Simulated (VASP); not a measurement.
# CsBr (Fm-3m) in VASP: notebook

The runs below take CsBr through single point, with LDA, PBEsol, PBE, BLYP, RPBE, revPBE.

Program: VASP 6.6.1. These are calculated values, not measurements. Logs are shortened: lines on timing, memory, paths and dates and some standing lists are left out, and cuts for length are marked.

### 1 The cell of the first run

It takes space group Fm-3m (No. 225, cubic). Conventional cell: a = 7.025 Å, b = 7.025 Å, c = 7.025 Å, α = 90.00°, β = 90.00°, γ = 90.00°. Within 4.6 Å of Cs (site symmetry m-3m) lie 6 Br at 3.51 Å. Br (site symmetry m-3m) has 6 Cs at 3.51 Å within 4.6 Å.

### 2 Single point, LDA

INCAR reads:

```
SYSTEM = CsBr
PREC = Accurate ; ENCUT = 500
EDIFF = 1E-6 ; ISMEAR = -1
SIGMA = 0.05 ; LREAL = .FALSE.
LASPH = .TRUE. ; NELM = 120
ALGO = Normal ; ISIF = 2
LWAVE = .FALSE. ; LCHARG = .FALSE.
NBANDS = 15 ; GGA_COMPAT = .FALSE.
```

KPOINTS reads:

```
regular mesh
0
G
  6 6 6
  0 0 0
```

POSCAR reads:

```
CsBr
1.0
    0.0000000000      3.5127267648      3.5127267648
    3.5127267648      0.0000000000      3.5127267648
    3.5127267648      3.5127267648      0.0000000000
Cs Br
1 1
Direct
    0.0000000000      0.0000000000      0.0000000000
    0.5000000000      0.5000000000      0.5000000000
```

Potentials or basis: VASP PAW LDA potentials, release 64 (Cs_sv, Br).

The run is started by

```sh
> cat potpaw_LDA.64/Cs_sv/POTCAR potpaw_LDA.64/Br/POTCAR > POTCAR
> mpirun -np 1 vasp_std > vasp.out
```

OUTCAR:

```text
SYSTEM = CsBr
   PREC = Accurate
   ENCUT = 500
   EDIFF = 1E-6
   ISMEAR = -1
   LREAL = .FALSE.
   LASPH = .TRUE.
   NELM = 120
   ISIF = 2

 ion  position               nearest neighbor table
   1  0.000  0.000  0.000-
   2  0.500  0.500  0.500-

  LATTYP: Found a face centered cubic cell.
 ALAT       =     7.0254535296

  Lattice vectors:

 A1 = (   0.0000000000,   3.5127267648,   3.5127267648)
 A2 = (   3.5127267648,   0.0000000000,   3.5127267648)
 A3 = (   3.5127267648,   3.5127267648,   0.0000000000)

Analysis of symmetry for initial positions (statically):
=====================================================================
 Subroutine PRICEL returns:
 Original cell was already a primitive cell.

 Routine SETGRP: Setting up the symmetry group for a
 face centered cubic supercell.

 Subroutine GETGRP returns: Found 48 space group operations
 (whereof 48 operations were pure point group operations)
 out of a pool of 48 trial point group operations.

The static configuration has the point symmetry O_h .

Analysis of symmetry for dynamics (positions and initial velocities):
=====================================================================
 Subroutine PRICEL returns:
 Original cell was already a primitive cell.

 Routine SETGRP: Setting up the symmetry group for a
 face centered cubic supercell.

 Subroutine GETGRP returns: Found 48 space group operations
 (whereof 48 operations were pure point group operations)
 out of a pool of 48 trial point group operations.

The dynamic configuration has the point symmetry O_h .

 Subroutine INISYM returns: Found 48 space group operations
 (whereof 48 operations are pure point group operations),
 and found     1 'primitive' translations

----------------------------------------------------------------------------------------

                                     Primitive cell

  volume of cell :      86.6888

  direct lattice vectors                    reciprocal lattice vectors
     0.000000000  3.512726765  3.512726765    -0.142339565  0.142339565  0.142339565
     3.512726765  0.000000000  3.512726765     0.142339565 -0.142339565  0.142339565
     3.512726765  3.512726765  0.000000000     0.142339565  0.142339565 -0.142339565

  length of vectors
     4.967745832  4.967745832  4.967745832     0.246539359  0.246539359  0.246539359

  position of ions in fractional coordinates (direct lattice)
     0.000000000  0.000000000  0.000000000
     0.500000000  0.500000000  0.500000000

  ion indices of the primitive-cell ions
   primitive index   ion index
                 1           1
                 2           2

----------------------------------------------------------------------------------------

 KPOINTS: regular mesh

Automatic generation of k-mesh.
 Grid dimensions read from file:
 generate k-points for:    6    6    6

 Generating k-lattice:

  Cartesian coordinates                     Fractional coordinates (reciprocal lattice)
    -0.023723261  0.023723261  0.023723261     0.166666667  0.000000000  0.000000000
     0.023723261 -0.023723261  0.023723261     0.000000000  0.166666667  0.000000000
     0.023723261  0.023723261 -0.023723261     0.000000000  0.000000000  0.166666667

  Length of vectors
     0.041089893  0.041089893  0.041089893

  Shift w.r.t. Gamma in fractional coordinates (k-lattice)
     0.000000000  0.000000000  0.000000000

 Subroutine IBZKPT returns following result:
 ===========================================

 Found     16 irreducible k-points:

 Following reciprocal coordinates:
            Coordinates               Weight
  0.000000  0.000000  0.000000      1.000000
  0.166667  0.000000  0.000000      8.000000
  0.333333  0.000000  0.000000      8.000000
  0.500000  0.000000  0.000000      4.000000
  0.166667  0.166667  0.000000      6.000000
  0.333333  0.166667  0.000000     24.000000
[... 8 lines left out ...]
 -0.333333  0.333333  0.166667     24.000000
 -0.333333  0.500000  0.166667     12.000000
   k-points           NKPTS =     16   k-points in BZ     NKDIM =     16   number of bands    NBANDS=     15
   number of dos      NEDOS =    301   number of ions     NIONS =      2
   total plane-waves  NPLWV =  46656
   dimension x,y,z NGX =    36 NGY =   36 NGZ =   36
   dimension x,y,z NGXF=    72 NGYF=   72 NGZF=   72
   ions per type =               1   1
   NGX,Y,Z   is equivalent  to a cutoff of  12.05, 12.05, 12.05 a.u.
   NGXF,Y,Z  is equivalent  to a cutoff of  24.09, 24.09, 24.09 a.u.
 SYSTEM =  CsBr
   PREC   = accura    normal or accurate (medium, high low for compatibility)
   ISTART =      0    job   : 0-new  1-cont  2-samecut
   ICHARG =      2    charge: 1-file 2-atom 10-const
   ISPIN  =      1    spin polarized calculation?
   LNONCOLLINEAR =      F non collinear calculations
   LSORBIT =      F    spin-orbit coupling
   LASPH  =      T    aspherical Exc in radial PAW
   ENCUT  =  500.0 eV  36.75 Ry    6.06 a.u.   9.06  9.06  9.06*2*pi/ulx,y,z
   NELM   =    120;   NELMIN=  2; NELMDL= -5     # of ELM steps
   EDIFF  = 0.1E-05   stopping-criterion for ELM
   LREAL  =      F    real-space projection
   EDIFFG = 0.1E-04   stopping-criterion for IOM
   NSW    =      0    number of steps for IOM
   IBRION =     -1    ionic relax: 0-MD 1-quasi-New 2-CG
   NFREE  =      0    steps in history (QN), initial steepest desc. (CG)
   ISIF   =      2    stress and relaxation
   ISYM   =      2    0-nonsym 1-usesym 2-fastsym
   POTIM  = 0.5000    time-step for ionic-motion
   TEBEG  =    0.0;   TEEND  =   0.0 temperature during run
   PSTRESS=    0.0 pullay stress
   NELECT =      16.0000    total number of electrons
   NUPDOWN=      -1.0000    fix difference up-down
   EMIN   =  10.00;   EMAX   =-10.00  energy-range for DOS
   EFERMI =   0.00;   METHOD = LEGACY
   ISMEAR =    -1;   SIGMA  =   0.05  broadening in eV -4-tet -1-fermi 0-gaus
   EFERMI_NEDOS =   21; number of points for ismear=-14 and -15
   IALGO  =     38    algorithm
   IMIX   =      4    mixing-type and parameters
     AMIX     =   0.40;   BMIX     =  1.00
     AMIX_MAG =   1.60;   BMIX_MAG =  1.00
  volume/ion in A,a.u.               =      43.34       292.50
  Fermi-wavevector in a.u.,A,eV,Ry     =   0.932096  1.761405 11.820772  0.868802
  Thomas-Fermi vector in A             =   2.058658
   LORBIT       =      0    0 simple, 1 ext, 2 COOP (PROOUT), +10 PAW based schemes
   GGA     = CA    functional components
   LHFCALC =     F    Hartree Fock is set to
   AEXX    =    0.0000 exact exchange contribution
   IVDW    =     0    specifies the selected vdW correction
   LEPSILON=     F    determine dielectric tensor
   LRPA    =     F    only Hartree local field effects (RPA)
 non-spin polarized calculation
  energy-cutoff  :      500.00
  volume of cell :       86.69
 maximum number of plane-waves:      2229
   NGX = 19   NGY = 19   NGZ = 19

 number of electron      15.9999998 magnetization

 Free energy of the ion-electron system (eV)
  ---------------------------------------------------
  ext. energy  EPLUGINS =         0.00000000
  ---------------------------------------------------
  free energy    TOTEN  =        -6.72904489 eV

  energy without entropy =       -6.72904489  energy(sigma->0) =       -6.72904489

 E-fermi :  -0.0819     XC(G=0):  -7.8846

 val. band max:       -1.2210865507   @ k =   0.5000   0.5000   0.0000
 cond. band min:       3.0139135656   @ k =   0.0000   0.0000   0.0000
 fundamental gap:      4.2350001163
 Fermi energy:        -0.0818630802

 k-point     1 :       0.0000    0.0000    0.0000
  band No.  band energies     occupation
      1     -20.3248      2.00000
      2     -13.3784      2.00000
      3      -7.0835      2.00000
      4      -7.0835      2.00000
      5      -7.0835      2.00000
      6      -1.2335      2.00000
      7      -1.2335      2.00000
      8      -1.2335      2.00000
      9       3.0139      0.00000
     10       5.0423      0.00000
     11       5.0423      0.00000
     12       5.0423      0.00000
     13       5.9652      0.00000
     14       5.9652      0.00000
     15       8.5281      0.00000

 k-point     2 :       0.1667    0.0000    0.0000
  band No.  band energies     occupation
      1     -20.3149      2.00000
      2     -13.3979      2.00000
      3      -7.1011      2.00000
      4      -7.0850      2.00000
      5      -7.0850      2.00000
      6      -1.5235      2.00000
      7      -1.3697      2.00000
      8      -1.3697      2.00000
      9       3.6884      0.00000
     10       4.9504      0.00000
     11       5.3711      0.00000
     12       5.3711      0.00000
     13       6.4486      0.00000
     14       6.4486      0.00000
     15       9.5033      0.00000

 k-point     3 :       0.3333    0.0000    0.0000
  band No.  band energies     occupation
      1     -20.2950      2.00000
      2     -13.4369      2.00000
      3      -7.1368      2.00000
      4      -7.0875      2.00000
      5      -7.0875      2.00000
      6      -1.9772      2.00000
      7      -1.6178      2.00000
      8      -1.6178      2.00000
      9       5.0559      0.00000
     10       5.1452      0.00000
     11       6.2799      0.00000
     12       6.2799      0.00000
     13       7.6479      0.00000
     14       7.6479      0.00000
     15      10.0296      0.00000
[... 199 lines left out ...]
 k-point    15 :      -0.3333    0.3333    0.1667
  band No.  band energies     occupation
      1     -20.2774      2.00000
      2     -13.4201      2.00000
      3      -7.3565      2.00000
      4      -7.3477      2.00000
      5      -7.0936      2.00000
      6      -1.8400      2.00000
      7      -1.4372      2.00000
      8      -1.3921      2.00000
      9       5.1134      0.00000
     10       5.1276      0.00000
     11       6.6360      0.00000
     12       7.3738      0.00000
     13       8.0057      0.00000
     14       8.8335      0.00000
     15       9.2446      0.00000

 k-point    16 :      -0.3333    0.5000    0.1667
  band No.  band energies     occupation
      1     -20.2752      2.00000
      2     -13.4016      2.00000
      3      -7.4981      2.00000
      4      -7.3522      2.00000
      5      -7.1379      2.00000
      6      -1.6538      2.00000
      7      -1.2814      2.00000
      8      -1.2622      2.00000
      9       4.1639      0.00000
     10       5.9645      0.00000
     11       6.2039      0.00000
     12       7.3475      0.00000
     13       8.0586      0.00000
     14       8.5980      0.00000
     15       9.5090      0.00000

------------------------ aborting loop because EDIFF is reached ----------------------------------------

  FORCE on cell =-STRESS in cart. coord.  units (eV):
  Direction    XX          YY          ZZ          XY          YZ          ZX
  --------------------------------------------------------------------------------------
  -------------------------------------------------------------------------------------
  Total        0.0361351      0.0361351      0.0361351      0.0000000      0.0000000      0.0000000
  in kB        0.6678467      0.6678467      0.6678467      0.0000000      0.0000000      0.0000000
  external PRESSURE =       0.6678467 kB  Pullay stress =       0.0000000 kB

 VOLUME and BASIS-vectors are now :
 -----------------------------------------------------------------------------
  energy-cutoff  :      500.00
  volume of cell :       86.69
      direct lattice vectors                 reciprocal lattice vectors
     0.000000000  3.512726765  3.512726765    -0.142339565  0.142339565  0.142339565
     3.512726765  0.000000000  3.512726765     0.142339565 -0.142339565  0.142339565
     3.512726765  3.512726765  0.000000000     0.142339565  0.142339565 -0.142339565

 POSITION                                       TOTAL-FORCE (eV/Angst)
 -----------------------------------------------------------------------------------
      0.00000      0.00000      0.00000         0.000000     -0.000000      0.000000
      3.51273      3.51273      3.51273        -0.000000      0.000000     -0.000000
 -----------------------------------------------------------------------------------
    total drift:                                0.000000      0.000000      0.000000

  FREE ENERGIE OF THE ION-ELECTRON SYSTEM (eV)
  ---------------------------------------------------
  free  energy   TOTEN  =        -6.7290448909 eV

  energy  without entropy=       -6.7290448909  energy(sigma->0) =       -6.72904489
```

Wall time 16 s (1 thread of AMD EPYC 7R13 (Zen 3), shared host); peak memory 0.15 GiB.

What came out:

```
Free energy            : -6.7290 eV
Pressure               : 0.1 GPa
Band gap on the k mesh : 4.24 eV (least direct gap 4.25 eV)
```

Levels at points of the mesh, in eV from the valence-band top:
| k point | band 6 | band 7 | band 8 | band 9 | band 10 | band 11 |
| --- | --- | --- | --- | --- | --- | --- |
| (0.00, 0.00, 0.00) | -0.01 | -0.01 | -0.01 | 4.24 | 6.26 | 6.26 |
| (0.50, 0.00, 0.00) | -0.95 | -0.51 | -0.51 | 6.75 | 6.91 | 8.33 |
| (0.50, 0.50, 0.00) | -0.05 | 0.00 | 0.00 | 4.65 | 6.82 | 8.26 |

Caveat: spin-orbit coupling is left out, which moves the levels of the heavy elements.

### 3 Single point, PBEsol

This run uses another cell than the first one, of 46.57 Å³/atom.

INCAR reads:

```
PREC = Accurate ; ENCUT = 500
EDIFF = 1E-6 ; ISMEAR = -1
SIGMA = 0.05 ; LREAL = F
LASPH = T ; NELM = 120
ALGO = Normal ; ISIF = 2
LWAVE = F ; LCHARG = F
GGA = PS ; NBANDS = 15
GGA_COMPAT = F
```

KPOINTS reads:

```
regular mesh
0
Gamma
  6 6 6
```

POSCAR reads:

```
CsBr
1.0
    0.0000000000      3.5978161558      3.5978161558
    3.5978161558      0.0000000000      3.5978161558
    3.5978161558      3.5978161558      0.0000000000
Cs Br
1 1
Direct
    0.0000000000      0.0000000000      0.0000000000
    0.5000000000      0.5000000000      0.5000000000
```

Potentials or basis: VASP PAW PBE potentials, release 64 (Cs_sv, Br).

The run is started by

```sh
> cat potpaw_PBE.64/Cs_sv/POTCAR potpaw_PBE.64/Br/POTCAR > POTCAR
> mpirun -np 1 vasp_std > vasp.out
```

OUTCAR:

```text
PREC = Accurate
   ENCUT = 500
   EDIFF = 1E-6
   ISMEAR = -1
   LREAL = F
   LASPH = T
   NELM = 120
   ISIF = 2
   GGA = PS

 ion  position               nearest neighbor table
   1  0.000  0.000  0.000-
   2  0.500  0.500  0.500-

  LATTYP: Found a face centered cubic cell.
 ALAT       =     7.1956323116

  Lattice vectors:

[... 460 lines left out ...]
     13       7.5612      0.00000
     14       8.1154      0.00000
     15       9.0237      0.00000

------------------------ aborting loop because EDIFF is reached ----------------------------------------

  FORCE on cell =-STRESS in cart. coord.  units (eV):
  Direction    XX          YY          ZZ          XY          YZ          ZX
  --------------------------------------------------------------------------------------
  -------------------------------------------------------------------------------------
  Total        0.0182567      0.0182567      0.0182567      0.0000000      0.0000000     -0.0000000
  in kB        0.3140415      0.3140415      0.3140415      0.0000000      0.0000000     -0.0000000
  external PRESSURE =       0.3140415 kB  Pullay stress =       0.0000000 kB

 VOLUME and BASIS-vectors are now :
 -----------------------------------------------------------------------------
  energy-cutoff  :      500.00
  volume of cell :       93.14
      direct lattice vectors                 reciprocal lattice vectors
     0.000000000  3.597816156  3.597816156    -0.138973193  0.138973193  0.138973193
     3.597816156  0.000000000  3.597816156     0.138973193 -0.138973193  0.138973193
     3.597816156  3.597816156  0.000000000     0.138973193  0.138973193 -0.138973193

 POSITION                                       TOTAL-FORCE (eV/Angst)
 -----------------------------------------------------------------------------------
      0.00000      0.00000      0.00000        -0.000000      0.000000      0.000000
      3.59782      3.59782      3.59782         0.000000     -0.000000     -0.000000
 -----------------------------------------------------------------------------------
    total drift:                                0.000000     -0.000000      0.000000

  FREE ENERGIE OF THE ION-ELECTRON SYSTEM (eV)
  ---------------------------------------------------
  free  energy   TOTEN  =        -6.3581940767 eV

  energy  without entropy=       -6.3581940767  energy(sigma->0) =       -6.35819408
```

OSZICAR:

```text
N       E                     dE             d eps       ncg     rms          rms(c)
DAV:   1     0.922564605577E+02    0.92256E+02   -0.62654E+03   480   0.870E+02
DAV:   2     0.213455687251E+01   -0.90122E+02   -0.82982E+02   734   0.150E+02
DAV:   3    -0.650675223414E+01   -0.86413E+01   -0.85701E+01   578   0.505E+01
DAV:   4    -0.660375671096E+01   -0.97004E-01   -0.96971E-01   578   0.623E+00
DAV:   5    -0.660436102322E+01   -0.60431E-03   -0.60430E-03   606   0.515E-01    0.183E+00
DAV:   6    -0.636533859168E+01    0.23902E+00   -0.27617E-01   585   0.246E+00    0.996E-01
DAV:   7    -0.634392276632E+01    0.21416E-01   -0.12881E-01   585   0.164E+00    0.585E-01
DAV:   8    -0.635642094854E+01   -0.12498E-01   -0.13663E-02   494   0.678E-01    0.107E-01
DAV:   9    -0.635780777998E+01   -0.13868E-02   -0.25313E-03   606   0.247E-01    0.725E-02
DAV:  10    -0.635817164323E+01   -0.36386E-03   -0.46059E-04   494   0.117E-01    0.278E-02
DAV:  11    -0.635818494196E+01   -0.13299E-04   -0.59373E-05   564   0.386E-02    0.701E-03
DAV:  12    -0.635819392181E+01   -0.89798E-05   -0.17102E-05   494   0.229E-02    0.385E-03
DAV:  13    -0.635819407672E+01   -0.15491E-06   -0.73193E-07   513   0.438E-03
   1 F= -.63581941E+01 E0= -.63581941E+01  d E =-.359692E-10
```

stdout:

```text
POSCAR found type information on POSCAR CsBr
 POSCAR found :  2 types and       2 ions
 scaLAPACK will be used
 -----------------------------------------------------------------------------
|                                                                             |
|                                                                             |
|     You enforced a specific xc type in the INCAR file but a different       |
|     I HOPE YOU KNOW WHAT YOU ARE DOING!                                     |
|                                                                             |
 -----------------------------------------------------------------------------

 LDA part: xc-table for (Slater+PW92), standard interpolation
 POSCAR, INCAR and KPOINTS ok, starting setup
 FFT: planning ... GRIDC
 FFT: planning ... GRID_SOFT
 FFT: planning ... GRID
 WAVECAR not read
 entering main loop
```

Run time: 24 s. Hardware: 1 thread of AMD EPYC 7R13 (Zen 3), shared host; peak memory 0.21 GiB.

What came out:

```
Free energy            : -6.3582 eV
Pressure               : 0.0 GPa
Band gap on the k mesh : 4.32 eV
```

Caveat: the PAW data sets were made with another functional, which shifts forces and pressure a little; spin-orbit coupling is left out, which moves the levels of the heavy elements.

[end of part 1 of 3]
